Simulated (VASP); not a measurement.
# PbO (P4/nmm) in VASP: elastic constants with PBEsol

Aim: the elastic constants of PbO with PBEsol.

Everything below comes from runs of VASP 6.6.1. Logs are shortened: lines on timing, memory, paths and dates and some standing lists are left out, and cuts for length are marked.

### Step 1. The cell of the first run

The structure is tetragonal, space group P4/nmm (No. 129). Conventional cell: a = 3.990 Å, b = 3.990 Å, c = 5.010 Å, α = 90.00°, β = 90.00°, γ = 90.00°. Pb (site symmetry 4mm) has 4 O at 2.33 Å within 3.1 Å. Within 3.1 Å of O (site symmetry -4m2) lie 4 Pb at 2.33 Å and 4 O at 2.82 Å.

### Step 2. Elastic constants, PBEsol

INCAR reads:

```
  ALGO = Normal
  EDIFF = 1E-8
  ENCUT = 600
  GGA = PS
  GGA_COMPAT = False
  IBRION = 6
  ISIF = 3
  ISMEAR = 0
  LASPH = True
  LCHARG = True
  LREAL = False
  LWAVE = False
  NELM = 120
  NFREE = 2
  NSW = 1
  POTIM = 0.015
  PREC = Accurate
  SIGMA = 0.01
```

KPOINTS reads:

```
k-points
0
Gamma
  6 6 6
```

POSCAR reads:

```
PbO
1.0
    3.9900000000      0.0000000000      0.0000000000
    0.0000000000      3.9900000000      0.0000000000
    0.0000000000      0.0000000000      5.0100000000
Pb O
2 2
Direct
    0.5000000000      0.0000000000      0.7600000000
    0.0000000000      0.5000000000      0.2400000000
    0.5000000000      0.5000000000      0.0000000000
    0.0000000000      0.0000000000      0.0000000000
```

Potentials or basis: VASP PAW PBE potentials, release 64 (Pb_d, O).

Launch:

```bash
$ cat potpaw_PBE.64/Pb_d/POTCAR potpaw_PBE.64/O/POTCAR > POTCAR
$ mpirun -np 1 vasp_std > vasp.out
```

OUTCAR:

```text
EDIFF = 1E-8
   ENCUT = 600
   GGA = PS
   IBRION = 6
   ISIF = 3
   ISMEAR = 0
   LASPH = True
   LREAL = False
   NELM = 120
   NFREE = 2
   NSW = 1
   POTIM = 0.015
   PREC = Accurate

 ion  position               nearest neighbor table
   1  0.500  0.000  0.760-   3 2.33   4 2.33   3 2.33   4 2.33   2 3.71   2 3.71   2 3.71   2 3.71
                             2 3.84   2 3.84   2 3.84   2 3.84
   2  0.000  0.500  0.240-   3 2.33   4 2.33   4 2.33   3 2.33   1 3.71   1 3.71   1 3.71   1 3.71
                             1 3.84   1 3.84   1 3.84   1 3.84
   3  0.500  0.500  0.000-   1 2.33   2 2.33   1 2.33   2 2.33
   4  0.000  0.000  0.000-   1 2.33   2 2.33   2 2.33   1 2.33

  LATTYP: Found a simple tetragonal cell.
 ALAT       =     3.9900000000
 C/A-ratio  =     1.2556390977

  Lattice vectors:

 A1 = (   3.9900000000,   0.0000000000,   0.0000000000)
 A2 = (   0.0000000000,   3.9900000000,   0.0000000000)
 A3 = (   0.0000000000,   0.0000000000,   5.0100000000)

Analysis of symmetry for initial positions (statically):
=====================================================================
 Subroutine PRICEL returns:
 Original cell was already a primitive cell.

 Routine SETGRP: Setting up the symmetry group for a
 simple tetragonal supercell.

 Subroutine GETGRP returns: Found 16 space group operations
 (whereof  8 operations were pure point group operations)
 out of a pool of 16 trial point group operations.

The static configuration has the point symmetry D_2d.
 The point group associated with its full space group is D_4h.

Analysis of symmetry for dynamics (positions and initial velocities):
=====================================================================
 Subroutine PRICEL returns:
 Original cell was already a primitive cell.

 Routine SETGRP: Setting up the symmetry group for a
 simple tetragonal supercell.

 Subroutine GETGRP returns: Found 16 space group operations
 (whereof  8 operations were pure point group operations)
 out of a pool of 16 trial point group operations.

The dynamic configuration has the point symmetry D_2d.
 The point group associated with its full space group is D_4h.

 Subroutine INISYM returns: Found 16 space group operations
 (whereof  8 operations are pure point group operations),
 and found     1 'primitive' translations

----------------------------------------------------------------------------------------

                                     Primitive cell

  volume of cell :      79.7597

  direct lattice vectors                    reciprocal lattice vectors
     3.990000000  0.000000000  0.000000000     0.250626566  0.000000000  0.000000000
     0.000000000  3.990000000  0.000000000     0.000000000  0.250626566  0.000000000
     0.000000000  0.000000000  5.010000000     0.000000000  0.000000000  0.199600798

  length of vectors
     3.990000000  3.990000000  5.010000000     0.250626566  0.250626566  0.199600798

  position of ions in fractional coordinates (direct lattice)
     0.500000000  0.000000000  0.760000000
     0.000000000  0.500000000  0.240000000
     0.500000000  0.500000000  0.000000000
     0.000000000  0.000000000  0.000000000

  ion indices of the primitive-cell ions
   primitive index   ion index
                 1           1
                 2           2
                 3           3
                 4           4

----------------------------------------------------------------------------------------

 KPOINTS: k-points

Automatic generation of k-mesh.
[... 112 lines left out ...]
  ext. energy  EPLUGINS =         0.00000000
  ---------------------------------------------------
  free energy    TOTEN  =       -22.87275420 eV

  energy without entropy =      -22.87275420  energy(sigma->0) =      -22.87275420

------------------------ aborting loop because EDIFF is reached ----------------------------------------

  FORCE on cell =-STRESS in cart. coord.  units (eV):
  Direction    XX          YY          ZZ          XY          YZ          ZX
  --------------------------------------------------------------------------------------
  -------------------------------------------------------------------------------------
  Total       -0.3593718     -0.3593718     -0.5512788      0.0000000      0.0000000      0.0000000
  in kB       -7.2189010     -7.2189010    -11.0738419      0.0000000      0.0000000      0.0000000
  external PRESSURE =      -8.5038813 kB  Pullay stress =       0.0000000 kB
[... 95 lines left out ...]
  FREE ENERGIE OF THE ION-ELECTRON SYSTEM (eV)
  ---------------------------------------------------
  free  energy   TOTEN  =       -22.8706216504 eV

  energy  without entropy=      -22.8706216504  energy(sigma->0) =      -22.87062165

 E-fermi :   4.8210     XC(G=0):  -9.9927

 val. band max:        4.7560729482   @ k =   0.0000   0.0000   0.0000
 cond. band min:       5.8373599094   @ k =   0.5000   0.5000   0.0000
 fundamental gap:      1.0812869612
 Fermi energy:         4.8209681892

 k-point     1 :       0.0000    0.0000    0.0000
  band No.  band energies     occupation
      1     -13.3474      2.00000
      2     -12.8290      2.00000
      3     -11.1680      2.00000
      4     -11.1680      2.00000
      5     -11.1090      2.00000
      6     -11.1042      2.00000
[... 637 lines left out ...]
     23      11.0266      0.00000
     24      11.0266      0.00000

 [... further k-points ...]

[... ionic steps 4 to 18 ...]

--------------------------------------- Ionic step       19  -------------------------------------------

 number of electron      40.0000002 magnetization

------------------------ aborting loop because EDIFF is reached ----------------------------------------
[... 71 lines left out ...]
--------------------------------------- Ionic step       21  -------------------------------------------

 number of electron      40.0000001 magnetization

 Free energy of the ion-electron system (eV)
  ---------------------------------------------------
  ext. energy  EPLUGINS =         0.00000000
  ---------------------------------------------------
  free energy    TOTEN  =       -22.87193650 eV

  energy without entropy =      -22.87193650  energy(sigma->0) =      -22.87193650

 E-fermi :   4.9511     XC(G=0): -10.0712

 val. band max:        4.8914532460   @ k =   0.0000   0.0000   0.0000
 cond. band min:       5.9948066337   @ k =   0.5000   0.5000   0.0000
 fundamental gap:      1.1033533877
 Fermi energy:         4.9511376323

 k-point     1 :       0.0000    0.0000    0.0000
  band No.  band energies     occupation
      1     -13.2988      2.00000
      2     -12.7677      2.00000
      3     -11.0286      2.00000
      4     -11.0283      2.00000
      5     -10.9675      2.00000
      6     -10.9506      2.00000
[... 670 lines left out ...]
  FREE ENERGIE OF THE ION-ELECTRON SYSTEM (eV)
  ---------------------------------------------------
  free  energy   TOTEN  =       -22.8719365031 eV

  energy  without entropy=      -22.8719365031  energy(sigma->0) =      -22.87193650

 INTERNAL STRAIN TENSORS FROM STRAINED CELLS
 ============================================

 INTERNAL STRAIN TENSOR FOR ION    1 for displacements in x,y,z  (eV/Angst):
          X           Y           Z          XY          YZ          ZX
  --------------------------------------------------------------------------------
  x     0.00000     0.00000    -0.00000     0.00000     0.00000     5.67112
  y     0.00000     0.00000     0.00000     0.00000     5.37901     0.00000
  z    10.57757    10.57936    17.20509     0.00227    -0.00062    -0.00011

 INTERNAL STRAIN TENSORS FROM DISPLACED ATOMS
 ============================================

 INTERNAL STRAIN TENSOR FOR ION    1 for displacements in x,y,z  (eV/Angst):
          X           Y           Z          XY          YZ          ZX
  --------------------------------------------------------------------------------
  x     0.00000     0.00000     0.00000     0.00000     0.00000     5.65393
  y     0.00000     0.00000     0.00000     0.00000     5.65394     0.00000
  z    10.55489    10.55489    17.48680     0.00000     0.00000     0.00000

 INTERNAL STRAIN TENSOR FOR ION    4 for displacements in x,y,z  (eV/Angst):
          X           Y           Z          XY          YZ          ZX
  --------------------------------------------------------------------------------
  x     0.00000     0.00000     0.00000     0.00000     0.00000    -3.45333
  y     0.00000     0.00000     0.00000     0.00000     3.45334     0.00000
  z    -6.92445     6.92445     0.00000     0.00000     0.00000     0.00000

 Eigenvectors and eigenvalues of the dynamical matrix
 ----------------------------------------------------

   1 f  =   12.083191 THz    75.920928 2PiTHz  403.051868 cm-1    49.972040 meV
             X         Y         Z           dx          dy          dz
      1.995000  0.000000  3.807600    -0.017199   -0.044543   -0.000000
      0.000000  1.995000  1.202400     0.017199    0.044543   -0.000000
      1.995000  1.995000  0.000000    -0.254129    0.658133    0.000000
      0.000000  0.000000  0.000000     0.254129   -0.658133    0.000000
[... 71 lines left out ...]
  12 f/i=    0.000751 THz     0.004719 2PiTHz    0.025053 cm-1     0.003106 meV
             X         Y         Z           dx          dy          dz
      1.995000  0.000000  3.807600     0.038078    0.680207   -0.000000
      0.000000  1.995000  1.202400     0.038078    0.680207   -0.000000
      1.995000  1.995000  0.000000     0.010586    0.189094   -0.000000
      0.000000  0.000000  0.000000     0.010586    0.189094   -0.000000

--------------------------------------------------------------------------------------------------------

 ELASTIC MODULI CONTR FROM IONIC RELAXATION (kBar)
 Direction    XX          YY          ZZ          XY          YZ          ZX
 --------------------------------------------------------------------------------
 XX        -570.5310     13.9694   -461.0411      0.0000      0.0000      0.0000
 YY          13.9694   -570.5310   -461.0411      0.0000      0.0000      0.0000
 ZZ        -461.0411   -461.0411   -763.8287      0.0000      0.0000      0.0000
 XY           0.0000      0.0000      0.0000      0.0000      0.0000      0.0000
 YZ           0.0000      0.0000      0.0000      0.0000   -236.3301     -0.0000
 ZX           0.0000      0.0000      0.0000      0.0000     -0.0000   -236.3290
 --------------------------------------------------------------------------------

 TOTAL ELASTIC MODULI (kBar)
 Direction    XX          YY          ZZ          XY          YZ          ZX
 --------------------------------------------------------------------------------
 XX         729.1583    671.9329    147.9096     -0.0000      0.0000      0.0000
 YY         671.9329    729.1583    147.9096      0.0000      0.0000      0.0000
 ZZ         147.9096    147.9096    198.3613      0.0000      0.0000      0.0000
 XY          -0.0000      0.0000      0.0000    589.8968      0.0000      0.0000
 YZ           0.0000      0.0000      0.0000      0.0000    167.0733     -0.0000
 ZX           0.0000      0.0000      0.0000      0.0000     -0.0000    167.0738
 --------------------------------------------------------------------------------
```

It took 12 min on 1 thread of Intel Xeon Platinum 8559C (Emerald Rapids), shared host; peak memory 0.41 GiB.

What came out:

```yaml
Voigt_bulk_modulus: 39 GPa
Highest_phonon_frequency_at_Γ_LO-TO_splitting_left_out: 403 cm⁻¹
```

Phonon frequencies in cm⁻¹ (negative: imaginary):
```tsv
q point	frequencies
(0.000, 0.000, 0.000)	0 0 0 81 81 145 247 247 335 381 403 403
```

Elastic tensor in Voigt notation (GPa, in the Cartesian axes of the cell as first typed):
```
72 66 14  0  0  0
66 72 14  0  0  0
14 14 19  0  0  0
 0  0  0 17  0  0
 0  0  0  0 17  0
 0  0  0  0  0 59
```

Clamped-ion elastic tensor (GPa):
```
129  65  60   0   0   0
 65 129  60   0   0   0
 60  60  95   0   0   0
  0   0   0  40   0   0
  0   0   0   0  40   0
  0   0   0   0   0  59
```

On the elastic constants: the cell is under a tension of 0.85 GPa (a pressure of −0.85 GPa), the mean of the first three numbers on the first "in kB" line of OUTCAR. By convention, VASP's IBRION = 6 tables give the curvature of the energy in logarithmic strain, while the moduli and stability follow from the slopes of stress against strain. In a stressed cell the two differ by the pressure in the nine constants of the upper-left block (C11, C12, …, C33). So 0.85 GPa was taken from those nine, and the others, such as C44, are unchanged. That makes C11 72 GPa in place of 73, and the Voigt bulk modulus 39 GPa in place of 40. The table in the OUTCAR excerpt is as VASP printed it.

Caveat: the PAW data sets were made with another functional, which shifts forces and pressure a little; spin-orbit coupling is left out, which moves the levels of the heavy elements.
